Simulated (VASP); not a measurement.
Here is a VASP 6.6.1 calculation.

INCAR

```
SYSTEM = C
PREC     = Accurate       ! precision mode
ENCUT    = 600            ! plane-wave cutoff, eV
EDIFF    = 1E-8           ! SCF threshold, eV
ISMEAR   = 0              ! smearing method
SIGMA    = 0.01           ! smearing width, eV
LREAL    = .False.        ! projectors in reciprocal space
LASPH    = .True.         ! aspherical terms in the spheres
NELM     = 120            ! most SCF steps
ALGO     = Normal         ! electronic algorithm
ISIF     = 2              ! what is computed and relaxed
LWAVE    = .False.        ! write WAVECAR
LCHARG   = .False.        ! write CHGCAR
GGA      = PE             ! functional
NBANDS   = 11             ! bands
IBRION   = 8              ! ionic algorithm
NSW      = 1              ! ionic steps
LEPSILON = .True.         ! dielectric tensor by DFPT
GGA_COMPAT= .False.
```

File KPOINTS:

```
regular mesh
0
Gamma
  12 12 12
  0 0 0
```

Contents of POSCAR:

```
C
1.0
    0.0000000000      1.7857952570      1.7857952570
    1.7857952570      0.0000000000      1.7857952570
    1.7857952570      1.7857952570      0.0000000000
C
2
Direct
    0.5000000000      0.5000000000      0.5000000000
    0.7500000000      0.7500000000      0.7500000000
```

Potentials or basis: VASP PAW PBE potentials, release 64 (C).

Command:

```sh
$ cat potpaw_PBE.64/C/POTCAR > POTCAR
$ mpirun -np 1 vasp_std > vasp.out
```

Estimate the electronic dielectric tensor (diagonal).

5.86.

What does it give for the Born charges (mean of the diagonal)?

C +0.00 e.

Estimate the highest phonon frequency at Γ.

1294 cm⁻¹.

Electronic dielectric tensor:
```
5.86 0.00 0.00
0.00 5.86 0.00
0.00 0.00 5.86
```

Run time: the PBE phonon run behind this took 2.7 min on one MPI rank of Intel Xeon (Emerald Rapids). The host was shared, so the time is rough.
